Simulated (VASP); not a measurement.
# LiH3O2 (C2/m) in VASP: electric field gradients with r2SCAN

Aim: the electric field gradients of LiH3O2 with r2SCAN.

Program: VASP 6.6.1. These are calculated values, not measurements. Logs are shortened: lines on timing, memory, paths and dates and some standing lists are left out, and cuts for length are marked.

## 1. The cell of the first run

Symmetry: C2/m, No. 12, monoclinic system. The conventional cell has a = 7.415 Å, b = 8.305 Å, c = 3.195 Å, α = 90.00°, β = 110.11°, γ = 90.00°. Within 2.8 Å of Li (site symmetry 2) lie 4 O at 1.97 to 1.98 Å and 8 H at 2.38 to 2.71 Å and 1 Li at 2.55 Å. H (site symmetry m) has 1 O at 0.98 Å within 1.3 Å. H (site symmetry 1) has 1 O at 1.02 Å within 1.4 Å. Within 1.3 Å of O (site symmetry m) lie 1 H at 0.98 Å. Within 1.4 Å of O (site symmetry 2) lie 2 H at 1.02 Å.

## 2. Electric field gradients, r2SCAN

File POSCAR:

```
LiH3O2
1.0
    3.7076500000     -4.1527000000      0.0000000000
    3.7076500000      4.1527000000      0.0000000000
   -1.0983600000      0.0000000000      3.0002700000
Li H O
2 6 4
Direct
    0.6533332788      0.3466667212      0.5000000000
    0.3466667212      0.6533332788      0.5000000000
    0.2622443233      0.2622443233      0.6664436583
    0.7377556767      0.7377556767      0.3335563417
    0.9811373116      0.2444744643      0.1366770058
    0.7555255357      0.0188626884      0.8633229942
    0.0188626884      0.7555255357      0.8633229942
    0.2444744643      0.9811373116      0.1366770058
    0.2841673939      0.2841673939      0.3825303160
    0.7158326061      0.7158326061      0.6174696840
    0.7928096125      0.2071903875      0.0000000000
    0.2071903875      0.7928096125      0.0000000000
```

File INCAR.step1:

```
SYSTEM = LiH3O2
PREC = Accurate ; ENCUT = 910
ISMEAR = -1 ; SIGMA = 0.02
LREAL = .False. ; LASPH = .True.
NELM = 120 ; NBANDS = 30
GGA = PE ; ALGO = Normal
EDIFF = 1E-5 ; LWAVE = .True.
LCHARG = .False. ; GGA_COMPAT = .False.
```

File INCAR.step2:

```
SYSTEM = LiH3O2
PREC = Accurate ; ENCUT = 910
EDIFF = 1E-7 ; ISMEAR = -1
SIGMA = 0.02 ; LREAL = .False.
LASPH = .True. ; NELM = 120
ALGO = Normal ; ISIF = 2
LWAVE = .False. ; LCHARG = .False.
METAGGA = R2SCAN ; LMIXTAU = .True.
LEFG = .True. ; NBANDS = 30
ISTART = 1 ; GGA_COMPAT = .False.
```

File KPOINTS:

```
regular mesh
0
Gamma
  4 4 7
  0 0 0
```

Potentials or basis: VASP PAW PBE potentials, release 64 (Li_sv, H_h, O_h).

On the command line:

```bash
cat potpaw_PBE.64/Li_sv/POTCAR potpaw_PBE.64/H_h/POTCAR potpaw_PBE.64/O_h/POTCAR > POTCAR
cp INCAR.step1 INCAR
mpirun -np 1 vasp_std > vasp.out
cp INCAR.step2 INCAR
mpirun -np 1 vasp_std > vasp.out
```

OUTCAR:

```text
SYSTEM = LiH3O2
   PREC = Accurate
   ENCUT = 910
   EDIFF = 1E-7
   ISMEAR = -1
   LREAL = .False.
   LASPH = .True.
   NELM = 120
   ISIF = 2
   METAGGA = R2SCAN
   ISTART = 1

 ion  position               nearest neighbor table
   1  0.653  0.347  0.500-  11 1.97  11 1.97   9 1.98  10 1.98   2 2.55
   2  0.347  0.653  0.500-  12 1.97  12 1.97   9 1.98  10 1.98   1 2.55
   3  0.262  0.262  0.666-   9 0.98
   4  0.738  0.738  0.334-  10 0.98
   5  0.981  0.244  0.137-  11 1.02
   6  0.756  0.019  0.863-  11 1.02
   7  0.019  0.756  0.863-  12 1.02
   8  0.244  0.981  0.137-  12 1.02
   9  0.284  0.284  0.383-   3 0.98   2 1.98   1 1.98
  10  0.716  0.716  0.617-   4 0.98   2 1.98   1 1.98
  11  0.793  0.207  0.000-   5 1.02   6 1.02   1 1.97   1 1.97
  12  0.207  0.793  0.000-   7 1.02   8 1.02   2 1.97   2 1.97

  LATTYP: Found a base centered monoclinic cell.
 ALAT       =     7.4153000000
 B/A-ratio  =     1.1200356021
 C/A-ratio  =     0.4308656963
 COS(beta)  =    -0.3437748203

  Lattice vectors:

 A1 = (   3.7076500000,  -4.1527000000,   0.0000000000)
 A2 = (   3.7076500000,   4.1527000000,   0.0000000000)
 A3 = (  -1.0983600000,   0.0000000000,   3.0002700000)

Analysis of symmetry for initial positions (statically):
=====================================================================
 Subroutine PRICEL returns:
 Original cell was already a primitive cell.

 Routine SETGRP: Setting up the symmetry group for a
 base centered monoclinic supercell.

 Subroutine GETGRP returns: Found  4 space group operations
 (whereof  4 operations were pure point group operations)
 out of a pool of  4 trial point group operations.

The static configuration has the point symmetry C_2h.

Analysis of symmetry for dynamics (positions and initial velocities):
=====================================================================
 Subroutine PRICEL returns:
 Original cell was already a primitive cell.

 Routine SETGRP: Setting up the symmetry group for a
 base centered monoclinic supercell.

 Subroutine GETGRP returns: Found  4 space group operations
 (whereof  4 operations were pure point group operations)
 out of a pool of  4 trial point group operations.

The dynamic configuration has the point symmetry C_2h.

 Subroutine INISYM returns: Found  4 space group operations
 (whereof  4 operations are pure point group operations),
 and found     1 'primitive' translations

----------------------------------------------------------------------------------------

                                     Primitive cell

  volume of cell :      92.3889

  direct lattice vectors                    reciprocal lattice vectors
     3.707650000 -4.152700000  0.000000000     0.134856311 -0.120403593  0.049369149
     3.707650000  4.152700000  0.000000000     0.134856311  0.120403593  0.049369149
    -1.098360000  0.000000000  3.000270000     0.000000000  0.000000000  0.333303336

  length of vectors
     5.567008695  5.567008695  3.194998398     0.187404809  0.187404809  0.333303336

  position of ions in fractional coordinates (direct lattice)
     0.653333279  0.346666721  0.500000000
     0.346666721  0.653333279  0.500000000
     0.262244323  0.262244323  0.666443658
     0.737755677  0.737755677  0.333556342
     0.981137312  0.244474464  0.136677006
     0.755525536  0.018862688  0.863322994
     0.018862688  0.755525536  0.863322994
     0.244474464  0.981137312  0.136677006
     0.284167394  0.284167394  0.382530316
     0.715832606  0.715832606  0.617469684
     0.792809613  0.207190387  0.000000000
     0.207190387  0.792809613  0.000000000

  ion indices of the primitive-cell ions
   primitive index   ion index
                 1           1
                 2           2
                 3           3
                 4           4
                 5           5
                 6           6
                 7           7
                 8           8
                 9           9
                10          10
                11          11
                12          12

[... 61 lines left out ...]
 SYSTEM =  LiH3O2
   PREC   = accura    normal or accurate (medium, high low for compatibility)
   ISTART =      1    job   : 0-new  1-cont  2-samecut
   ICHARG =      0    charge: 1-file 2-atom 10-const
   ISPIN  =      1    spin polarized calculation?
   LNONCOLLINEAR =      F non collinear calculations
   LSORBIT =      F    spin-orbit coupling
   LASPH  =      T    aspherical Exc in radial PAW
   ENCUT  =  910.0 eV  66.88 Ry    8.18 a.u.  13.69 13.69  7.86*2*pi/ulx,y,z
   NELM   =    120;   NELMIN=  2; NELMDL=  0     # of ELM steps
   EDIFF  = 0.1E-06   stopping-criterion for ELM
   LREAL  =      F    real-space projection
   EDIFFG = 0.1E-05   stopping-criterion for IOM
   NSW    =      0    number of steps for IOM
   IBRION =     -1    ionic relax: 0-MD 1-quasi-New 2-CG
   NFREE  =      0    steps in history (QN), initial steepest desc. (CG)
   ISIF   =      2    stress and relaxation
   ISYM   =      2    0-nonsym 1-usesym 2-fastsym
   POTIM  = 0.5000    time-step for ionic-motion
   TEBEG  =    0.0;   TEEND  =   0.0 temperature during run
   PSTRESS=    0.0 pullay stress
   NELECT =      36.0000    total number of electrons
   NUPDOWN=      -1.0000    fix difference up-down
   EMIN   =  10.00;   EMAX   =-10.00  energy-range for DOS
   EFERMI =   0.00;   METHOD = LEGACY
   ISMEAR =    -1;   SIGMA  =   0.02  broadening in eV -4-tet -1-fermi 0-gaus
   EFERMI_NEDOS =   21; number of points for ismear=-14 and -15
   IALGO  =     38    algorithm
   IMIX   =      4    mixing-type and parameters
     AMIX     =   0.40;   BMIX     =  1.00
     AMIX_MAG =   1.60;   BMIX_MAG =  1.00
  volume/ion in A,a.u.               =       7.70        51.96
  Fermi-wavevector in a.u.,A,eV,Ry     =   1.195737  2.259616 19.453444  1.429788
  Thomas-Fermi vector in A             =   2.331695
   LORBIT       =      0    0 simple, 1 ext, 2 COOP (PROOUT), +10 PAW based schemes
   METAGGA = R2SCAN    functional components
   LHFCALC =     F    Hartree Fock is set to
   AEXX    =    0.0000 exact exchange contribution
   IVDW    =     0    specifies the selected vdW correction
   LEPSILON=     F    determine dielectric tensor
   LRPA    =     F    only Hartree local field effects (RPA)
 non-spin polarized calculation
  energy-cutoff  :      910.00
  volume of cell :       92.39
 maximum number of plane-waves:      5788
 NGX is ok and might be reduce to    56
   NGX = 27   NGY = 27   NGZ = 15

 number of electron      35.9999995 magnetization

 Free energy of the ion-electron system (eV)
  ---------------------------------------------------
  ext. energy  EPLUGINS =         0.00000000
  ---------------------------------------------------
  free energy    TOTEN  =       -66.00358367 eV

  energy without entropy =      -66.00358367  energy(sigma->0) =      -66.00358367

 E-fermi :  -0.9553     XC(G=0):  -9.0618

 val. band max:       -1.4566556921   @ k =   0.5000   0.5000   0.4286
 cond. band min:       3.9314608830   @ k =   0.0000   0.0000   0.0000
 fundamental gap:      5.3881165751
 Fermi energy:        -0.9552854103

 k-point     1 :       0.0000    0.0000    0.0000
  band No.  band energies     occupation
      1     -44.6863      2.00000
      2     -44.6622      2.00000
      3     -21.2667      2.00000
      4     -20.8934      2.00000
      5     -19.4220      2.00000
      6     -19.2192      2.00000
[... 781 lines left out ...]
     29      13.5462      0.00000
     30      13.7669      0.00000

 [... further k-points ...]
[... 5 lines left out ...]
  --------------------------------------------------------------------------------------
  -------------------------------------------------------------------------------------
  Total       -1.7499814     -1.6123721     -1.5620124      0.0000000      0.0000000     -0.2031060
  in kB      -30.3476029    -27.9612284    -27.0879063      0.0000000      0.0000000     -3.5221969
  external PRESSURE =     -28.4655792 kB  Pullay stress =       0.0000000 kB

 VOLUME and BASIS-vectors are now :
 -----------------------------------------------------------------------------
  energy-cutoff  :      910.00
  volume of cell :       92.39
      direct lattice vectors                 reciprocal lattice vectors
     3.707650000 -4.152700000  0.000000000     0.134856311 -0.120403593  0.049369149
     3.707650000  4.152700000  0.000000000     0.134856311  0.120403593  0.049369149
    -1.098360000  0.000000000  3.000270000     0.000000000  0.000000000  0.333303336

 POSITION                                       TOTAL-FORCE (eV/Angst)
 -----------------------------------------------------------------------------------
      3.15847     -1.27349      1.50013         0.000000     -0.006059      0.000000
      3.15847      1.27349      1.50013         0.000000      0.006059      0.000000
      1.21263      0.00000      1.99951         0.174291      0.000000     -0.302660
      5.10431      0.00000      1.00076        -0.174291      0.000000      0.302660
      4.39402     -3.05914      0.41007        -0.231633      0.200292     -0.135248
      1.92292     -3.05914      2.59020         0.231633      0.200292      0.135248
      1.92292      3.05914      2.59020         0.231633     -0.200292      0.135248
      4.39402      3.05914      0.41007        -0.231633     -0.200292     -0.135248
      1.68703      0.00000      1.14769        -0.136124      0.000000      0.322447
      4.62991      0.00000      1.85258         0.136124      0.000000     -0.322447
      3.70765     -2.43190      0.00000         0.000000     -0.403867      0.000000
      3.70765      2.43190      0.00000         0.000000      0.403867      0.000000
 -----------------------------------------------------------------------------------
    total drift:                               -0.000000     -0.000000     -0.000000

  FREE ENERGIE OF THE ION-ELECTRON SYSTEM (eV)
  ---------------------------------------------------
  free  energy   TOTEN  =       -66.0035836709 eV

  energy  without entropy=      -66.0035836709  energy(sigma->0) =      -66.00358367

 Electric field gradients (V/A^2)
---------------------------------------------------------------------
 ion       V_xx      V_yy      V_zz      V_xy      V_xz      V_yz
---------------------------------------------------------------------
   1      -0.050    -0.255     0.305     0.000    -0.085    -0.000
   2      -0.050    -0.255     0.305     0.000    -0.085     0.000
   3      -5.493   -20.284    25.777    -0.000   -25.765    -0.000
   4      -5.493   -20.284    25.777    -0.000   -25.765     0.000
   5       4.883     1.607    -6.490   -13.101    10.287    -7.531
   6       4.883     1.607    -6.490    13.101    10.287     7.531
   7       4.883     1.607    -6.490   -13.101    10.287    -7.531
   8       4.883     1.607    -6.490    13.101    10.287     7.531
   9     -24.150   -64.816    88.966    -0.000   -78.863    -0.000
  10     -24.150   -64.816    88.966    -0.000   -78.863     0.000
  11      47.861    10.080   -57.942     0.000    93.816     0.000
  12      47.861    10.080   -57.942    -0.000    93.816    -0.000
---------------------------------------------------------------------

 Electric field gradients after diagonalization (V/A^2)
 (convention: |V_zz| > |V_xx| > |V_yy|)
----------------------------------------------------------------------
 ion       V_xx      V_yy      V_zz     asymmetry (V_yy - V_xx)/ V_zz
----------------------------------------------------------------------
   1      -0.255    -0.069     0.324       0.573
   2      -0.255    -0.069     0.324       0.573
   3     -20.284   -19.996    40.280       0.007
   4     -20.284   -19.996    40.280       0.007
   5     -12.564    -9.531    22.095       0.137
   6     -12.564    -9.531    22.095       0.137
   7     -12.564    -9.531    22.095       0.137
   8     -12.564    -9.531    22.095       0.137
   9     -64.816   -64.639   129.455       0.001
  10     -64.816   -64.639   129.455       0.001
  11     102.663    10.080  -112.743       0.821
  12     102.663    10.080  -112.743       0.821
----------------------------------------------------------------------

           NMR quadrupolar parameters

 Cq : quadrupolar parameter    Cq=e*Q*V_zz/h
 eta: asymmetry parameters     (V_yy - V_xx)/ V_zz
 Q  : nuclear electric quadrupole moment in mb (millibarn)
----------------------------------------------------------------------
 ion       Cq(MHz)       eta       Q (mb)
----------------------------------------------------------------------
   1       0.001       0.573       1.000
   2       0.001       0.573       1.000
   3       0.097       0.007       1.000
   4       0.097       0.007       1.000
   5       0.053       0.137       1.000
   6       0.053       0.137       1.000
   7       0.053       0.137       1.000
   8       0.053       0.137       1.000
   9       0.313       0.001       1.000
  10       0.313       0.001       1.000
  11      -0.273       0.821       1.000
  12      -0.273       0.821       1.000
----------------------------------------------------------------------
```

It took 18 min on 1 thread of Intel Xeon Platinum 8259CL at 2.50GHz (Skylake/Cascade Lake), shared host; peak memory 0.45 GiB.

What came out:

```yaml
Free_energy: -66.0036 eV
Pressure: -2.8 GPa
Largest_force: 0.404 eV/Å
Band_gap_on_the_k_mesh: 5.39 eV (least direct gap 5.54 eV)
Largest_electric_field_gradient_by_atom: Li +0.3; H +40.3, +22.1 (each value once); O +129.5, -112.7 (each value once) V/Å²
```

Forces in eV/Å, atoms in the order of the input:
```
Li   0.000 -0.006  0.000
Li   0.000  0.006  0.000
H    0.174  0.000 -0.303
H   -0.174  0.000  0.303
H   -0.232  0.200 -0.135
H    0.232  0.200  0.135
H    0.232 -0.200  0.135
H   -0.232 -0.200 -0.135
O   -0.136  0.000  0.322
O    0.136  0.000 -0.322
O    0.000 -0.404  0.000
O    0.000  0.404  0.000
```

Electric field gradients, principal values (V/Å²):
```csv
atom,least,middle,greatest (by size)
1 Li,-0.069,-0.255,0.324
2 Li,-0.069,-0.255,0.324
3 H,-19.996,-20.284,40.280
4 H,-19.996,-20.284,40.280
5 H,-9.531,-12.564,22.095
6 H,-9.531,-12.564,22.095
7 H,-9.531,-12.564,22.095
8 H,-9.531,-12.564,22.095
9 O,-64.639,-64.816,129.455
10 O,-64.639,-64.816,129.455
11 O,10.080,102.663,-112.743
12 O,10.080,102.663,-112.743
```

Caveat: without QUAD_EFG the Cq values of the log hold for a quadrupole moment of 1 mb, not for the nuclei; the PAW data sets were made with another functional, which shifts forces and pressure a little.
